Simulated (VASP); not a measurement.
# ZnO (P6_3mc) in VASP: notebook

The runs below take ZnO through vibrations by perturbation theory, elastic constants, with LDA.

Program: VASP 6.6.1. These are calculated values, not measurements. Logs are shortened: lines on timing, memory, paths and dates and some standing lists are left out, and cuts for length are marked.

## 1. The cell of the first run

Symmetry: P6_3mc, No. 186, hexagonal system. The conventional cell has a = 3.145 Å, b = 3.145 Å, c = 5.086 Å, α = 90.00°, β = 90.00°, γ = 120.00°. Zn (site symmetry 3m) has 4 O at 1.92 Å within 2.5 Å. O (site symmetry 3m) has 4 Zn at 1.92 Å within 2.5 Å.

## 2. Vibrations by perturbation theory, LDA

Contents of INCAR:

```
SYSTEM = ZnO
PREC = Accurate ; ENCUT = 520
EDIFF = 1E-8 ; ISMEAR = 0
SIGMA = 0.01 ; LREAL = .False.
LASPH = .True. ; NELM = 60
ALGO = Normal ; ISIF = 2
LWAVE = .False. ; LCHARG = .False.
GGA = CA ; IBRION = 8
NSW = 1 ; LEPSILON = .True.
```

Contents of KPOINTS:

```
Automatic mesh
0
Gamma
  12 12 6
  0 0 0
```

Contents of POSCAR:

```
ZnO
1.0
    3.1445047041      0.0000000000      0.0000000000
   -1.5722523521      2.7232209560      0.0000000000
    0.0000000000      0.0000000000      5.0864622827
Zn O
2 2
Direct
    0.3333333333      0.6666666667      0.0019625624
    0.6666666667      0.3333333333      0.5019625624
    0.3333333333      0.6666666667      0.3801374376
    0.6666666667      0.3333333333      0.8801374376
```

Potentials or basis: VASP PAW LDA potentials, release 64 (Zn, O).

Launch:

```console
> cat potpaw_LDA.64/Zn/POTCAR potpaw_LDA.64/O/POTCAR > POTCAR
> mpirun -np 1 vasp_std > vasp.out
```

OUTCAR:

```text
SYSTEM = ZnO
   PREC = Accurate
   ENCUT = 520
   EDIFF = 1E-8
   ISMEAR = 0
   LREAL = .False.
   LASPH = .True.
   NELM = 60
   ISIF = 2
   GGA = CA
   IBRION = 8
   NSW = 1
   LEPSILON = .True.

 ion  position               nearest neighbor table
   1  0.333  0.667  0.002-   4 1.92   4 1.92   4 1.92   3 1.92
   2  0.667  0.333  0.502-   3 1.92   3 1.92   3 1.92   4 1.92
   3  0.333  0.667  0.380-   2 1.92   2 1.92   2 1.92   1 1.92
   4  0.667  0.333  0.880-   1 1.92   1 1.92   1 1.92   2 1.92

  LATTYP: Found a hexagonal cell.
 ALAT       =     3.1445047041
 C/A-ratio  =     1.6175718472

  Lattice vectors:

 A1 = (   3.1445047041,   0.0000000000,   0.0000000000)
 A2 = (  -1.5722523521,   2.7232209560,   0.0000000000)
 A3 = (   0.0000000000,   0.0000000000,   5.0864622827)

Analysis of symmetry for initial positions (statically):
=====================================================================
 Subroutine PRICEL returns:
 Original cell was already a primitive cell.

 Routine SETGRP: Setting up the symmetry group for a
 hexagonal supercell.

 Subroutine GETGRP returns: Found 12 space group operations
 (whereof  6 operations were pure point group operations)
 out of a pool of 24 trial point group operations.

The static configuration has the point symmetry C_3v.
 The point group associated with its full space group is C_6v.

Analysis of symmetry for dynamics (positions and initial velocities):
=====================================================================
 Subroutine PRICEL returns:
 Original cell was already a primitive cell.

 Routine SETGRP: Setting up the symmetry group for a
 hexagonal supercell.

 Subroutine GETGRP returns: Found 12 space group operations
[... 875 lines left out ...]
 ---------------------------------------------------------------------------------
 ion    1
    1     2.05356    -0.00000    -0.00000
    2    -0.00000     2.05356     0.00000
    3     0.00000     0.00000     2.11171
 ion    2
    1     2.05356    -0.00000     0.00000
    2    -0.00000     2.05356    -0.00000
    3     0.00000    -0.00000     2.11171
 ion    3
    1    -2.05356     0.00000     0.00000
    2     0.00000    -2.05356     0.00000
    3     0.00000     0.00000    -2.11171
 ion    4
    1    -2.05356     0.00000    -0.00000
    2     0.00000    -2.05356     0.00000
    3     0.00000     0.00000    -2.11171

 INTERNAL STRAIN TENSOR FOR ION    4 for displacements in x,y,z  (eV/Angst):
          X           Y           Z          XY          YZ          ZX
  --------------------------------------------------------------------------------
  x    -0.00000     0.00000     0.00000    11.22161    -0.00000     6.52711
  y    11.22161   -11.22161     0.00000     0.00000     6.73159    -0.00000
  z     6.69087     6.69087   -13.09108    -0.00000     0.00000     0.00000

 SECOND DERIVATIVES (NOT SYMMETRIZED)
 ------------------------------------
               1X          1Y          1Z          2X          2Y          2Z          3X          3Y          3Z          4X          4Y          4Z
  1X    -9.998105    0.000000    0.000000    0.377659   -0.000000    0.000000   -0.269424    0.000000   -0.000000    9.889871   -0.000000    0.000000
  1Y     0.000000   -9.998105    0.000000   -0.000000    0.377659    0.000000    0.000000   -0.269424    0.000000   -0.000000    9.889871   -0.000000
  1Z     0.000000    0.000000  -14.428589   -0.000000    0.000000    5.446853   -0.000000   -0.000000    7.292472    0.000000    0.000000    1.689264
  2X     0.377659   -0.000000    0.000000   -9.998105    0.000000   -0.000000    9.889871   -0.000000    0.000000   -0.269424    0.000000    0.000000
  2Y    -0.000000    0.377659    0.000000    0.000000   -9.998105    0.000000   -0.000000    9.889871    0.000000    0.000000   -0.269424   -0.000000
  2Z     0.000000   -0.000000    5.446853   -0.000000    0.000000  -14.428589    0.000000    0.000000    1.689264    0.000000   -0.000000    7.292472
  3X    -0.245696    0.000000    0.000000    9.917832   -0.000000   -0.000000  -10.744313    0.000000   -0.000000    1.072177   -0.000000    0.000000
  3Y     0.000000   -0.245696    0.000000   -0.000000    9.917832    0.000000    0.000000  -10.744313    0.000000   -0.000000    1.072177    0.000000
  3Z     0.000000    0.000000    7.318857    0.000000    0.000000    1.646571    0.000000    0.000000  -14.606637    0.000000    0.000000    5.641209
  4X     9.917832   -0.000000    0.000000   -0.245696    0.000000   -0.000000    1.072177   -0.000000    0.000000  -10.744313    0.000000    0.000000
  4Y    -0.000000    9.917832    0.000000    0.000000   -0.245696    0.000000   -0.000000    1.072177   -0.000000    0.000000  -10.744313   -0.000000
  4Z    -0.000000   -0.000000    1.646571   -0.000000   -0.000000    7.318857   -0.000000    0.000000    5.641209    0.000000   -0.000000  -14.606637

 Eigenvectors and eigenvalues of the dynamical matrix
 ----------------------------------------------------

   1 f  =   17.798018 THz   111.828246 2PiTHz  593.677980 cm-1    73.606655 meV
             X         Y         Z           dx          dy          dz
     -0.000000  1.815481  0.009982     0.000000   -0.000000    0.122347
      1.572252  0.907740  2.553214    -0.000000    0.000000   -0.122347
     -0.000000  1.815481  1.933555     0.000000   -0.000000   -0.696442
      1.572252  0.907740  4.476786    -0.000000    0.000000    0.696442
[... 71 lines left out ...]
  12 f/i=    0.014408 THz     0.090528 2PiTHz    0.480597 cm-1     0.059586 meV
             X         Y         Z           dx          dy          dz
     -0.000000  1.815481  0.009982     0.563623   -0.290618    0.000000
      1.572252  0.907740  2.553214     0.563623   -0.290618    0.000000
     -0.000000  1.815481  1.933555     0.278055   -0.143372    0.000000
      1.572252  0.907740  4.476786     0.278055   -0.143372    0.000000

--------------------------------------------------------------------------------------------------------

 MACROSCOPIC STATIC DIELECTRIC TENSOR IONIC CONTRIBUTION
 ------------------------------------------------------
           3.632452    -0.000000    -0.000000
          -0.000000     3.632452    -0.000000
          -0.000000    -0.000000     4.129036
 ------------------------------------------------------

 ELASTIC MODULI CONTR FROM IONIC RELAXATION (kBar)
 Direction    XX          YY          ZZ          XY          YZ          ZX
 --------------------------------------------------------------------------------
 XX       -1159.0122    421.7386    721.1880      0.0000      0.0000      0.0000
 YY         421.7386  -1159.0122    721.1880      0.0000     -0.0000      0.0000
 ZZ         721.1880    721.1880  -1410.9068     -0.0000     -0.0000     -0.0000
 XY           0.0000      0.0000     -0.0000   -790.3754     -0.0000     -0.0000
 YZ           0.0000      0.0000     -0.0000     -0.0000   -329.3032      0.0000
 ZX           0.0000      0.0000     -0.0000      0.0000      0.0000   -329.4992
 --------------------------------------------------------------------------------

 PIEZOELECTRIC TENSOR IONIC CONTR  for field in x, y, z        (C/m^2)
          XX          YY          ZZ          XY          YZ          ZX
  --------------------------------------------------------------------------------
  x     0.00000     0.00000    -0.00000    -0.00000     0.00000    -1.02944
  y     0.00000    -0.00000    -0.00000    -0.00000    -1.02913     0.00000
  z    -1.16090    -1.16090     2.27115     0.00000     0.00000     0.00000
```

OSZICAR:

```text
N       E                     dE             d eps       ncg     rms          rms(c)
DAV:   1     0.283620017635E+03    0.28362E+03   -0.19020E+04  3368   0.245E+03
[... 209 lines left out ...]
RMM:   9    -0.371967126715E+00    0.55313E-05   -0.34732E-08  6798   0.893E-04    0.116E-04
RMM:  10    -0.371966812036E+00    0.31468E-06   -0.12152E-07  7233   0.226E-04    0.611E-05
RMM:  11    -0.371966726511E+00    0.85524E-07   -0.32954E-08  6942   0.890E-05    0.225E-05
RMM:  12    -0.371966575520E+00    0.15099E-06   -0.11433E-09  7552   0.603E-05    0.711E-06
RMM:  13    -0.371966612882E+00   -0.37362E-07    0.24781E-09  7049   0.203E-05    0.336E-06
RMM:  14    -0.371966647570E+00   -0.34689E-07   -0.20318E-09  7073   0.755E-06    0.613E-07
RMM:  15    -0.371966649620E+00   -0.20503E-08    0.51975E-12  4894   0.205E-06    0.384E-07
 Linear response finished
```

stdout:

```text
POSCAR found type information on POSCAR ZnO
 POSCAR found :  2 types and       4 ions
 scaLAPACK will be used
 LDA part: xc-table for (Slater(with rela. corr.)+CA(PZ))
 , standard interpolation
 POSCAR, INCAR and KPOINTS ok, starting setup
[... 103 lines left out ...]
 onal to |phi(0)> (1.262811227013549E-004,3.336220188998595E-014)
 LRF_COMMUTATOR internal error: the vector H(1)-e(1) S(1) |phi(0)> is not orthog
 onal to |phi(0)> (1.150803863209995E-004,-6.681807884767466E-014)
 LRF_COMMUTATOR internal error: the vector H(1)-e(1) S(1) |phi(0)> is not orthog
 onal to |phi(0)> (1.150803863651795E-004,2.536859611268483E-014)
 LRF_COMMUTATOR internal error: the vector H(1)-e(1) S(1) |phi(0)> is not orthog
 onal to |phi(0)> (1.250984867830112E-004,1.573047248015769E-014)
 LRF_COMMUTATOR internal error: the vector H(1)-e(1) S(1) |phi(0)> is not orthog
 onal to |phi(0)> (1.221197379137990E-004,7.669039014945866E-014)
```

It took 19 min on 1 thread of AMD EPYC 9R45 (Zen 5), shared host; peak memory 0.87 GiB.

What came out:

| Item | Value |
| --- | --- |
| Electronic dielectric tensor (diagonal) | 5.06, 5.06, 5.08 |
| Born charges (mean of the diagonal) | Zn +2.07; O -2.07 e |
| Highest phonon frequency at Γ, LO-TO splitting left out | 594 cm⁻¹ |

Phonon frequencies in cm⁻¹ (negative: imaginary):
```csv
q point,frequencies
"(0.000, 0.000, 0.000)",0 0 0 76 76 273 436 452 452 488 488 594
```

Electronic dielectric tensor:
```
5.06 0.00 0.00
0.00 5.06 0.00
0.00 0.00 5.08
```

Born effective charge tensors (e):
atom 1, Zn
```
2.05 0.00 0.00
0.00 2.05 0.00
0.00 0.00 2.11
```
atom 2, Zn
```
2.05 0.00 0.00
0.00 2.05 0.00
0.00 0.00 2.11
```
atom 3, O
```
-2.05  0.00  0.00
 0.00 -2.05  0.00
 0.00  0.00 -2.11
```
atom 4, O
```
-2.05  0.00  0.00
 0.00 -2.05  0.00
 0.00  0.00 -2.11
```

Caveat: the cell stands under pressure or tension, which shifts response properties.

## 3. Elastic constants, LDA

This run uses another cell than the first one, of 10.34 Å³/atom.

Contents of INCAR:

```
ALGO = Normal
EDIFF = 1E-8
ENCUT = 600
IBRION = 6
ISIF = 3
ISMEAR = 0
LASPH = True
LCHARG = False
LREAL = False
LWAVE = False
NBANDS = 26
NELM = 60
NFREE = 2
NSW = 1
POTIM = 0.015
PREC = Accurate
SIGMA = 0.01
```

Contents of KPOINTS:

```
k-points
0
Gamma
  12 12 6
```

Contents of POSCAR:

```
ZnO
1.0
    3.0898083277      0.0000000000      0.0000000000
   -1.5449041639      2.6758525046      0.0000000000
    0.0000000000      0.0000000000      5.0041205247
Zn O
2 2
Direct
    0.3333333333      0.6666666667      0.0022030308
    0.6666666667      0.3333333333      0.5022030308
    0.3333333333      0.6666666667      0.3798969692
    0.6666666667      0.3333333333      0.8798969692
```

Potentials or basis: VASP PAW LDA potentials, release 64 (Zn, O).

Launch:

```console
> cat potpaw_LDA.64/Zn/POTCAR potpaw_LDA.64/O/POTCAR > POTCAR
> mpirun -np 1 vasp_std > vasp.out
```

Wall time 61 min (1 thread of Intel Xeon Platinum 8259CL at 2.50GHz (Skylake/Cascade Lake), shared host); peak memory 0.83 GiB.

The run converged. Its results:

```
Voigt bulk modulus                                      : 245 GPa
Highest phonon frequency at Γ, LO-TO splitting left out : 639 cm⁻¹
```

Phonon frequencies in cm⁻¹ (negative: imaginary):
| q point | frequencies |
| --- | --- |
| (0.000, 0.000, 0.000) | 0 0 0 63 63 285 482 497 497 536 536 639 |

Elastic tensor in Voigt notation (GPa, in the Cartesian axes of the cell as first typed):
```
274 233 223   0   0   0
233 274 223   0   0   0
223 223 297   0   0   0
  0   0   0  21   0   0
  0   0   0   0  21   0
  0   0   0   0   0  21
```

Clamped-ion elastic tensor (GPa):
```
435 176 121   0   0   0
176 435 121   0   0   0
121 121 495   0   0   0
  0   0   0  68   0   0
  0   0   0   0  68   0
  0   0   0   0   0 130
```

Pressure term: the cell is under a pressure of 19.7 GPa, the mean of the first three numbers on OUTCAR's first "in kB" line. With IBRION = 6, VASP's tables follow a convention in which the nine constants of the upper-left block (C11, C12, …, C33) lack the cell's pressure, while stability, moduli and sound speeds follow from the slopes of stress against strain, which include it. So 19.7 GPa was added to those nine, and the others, such as C44, are unchanged. That makes C11 274 GPa in place of 255, and the Voigt bulk modulus 245 GPa in place of 225.

Caveat: the cell is under stress, which shifts elastic constants.
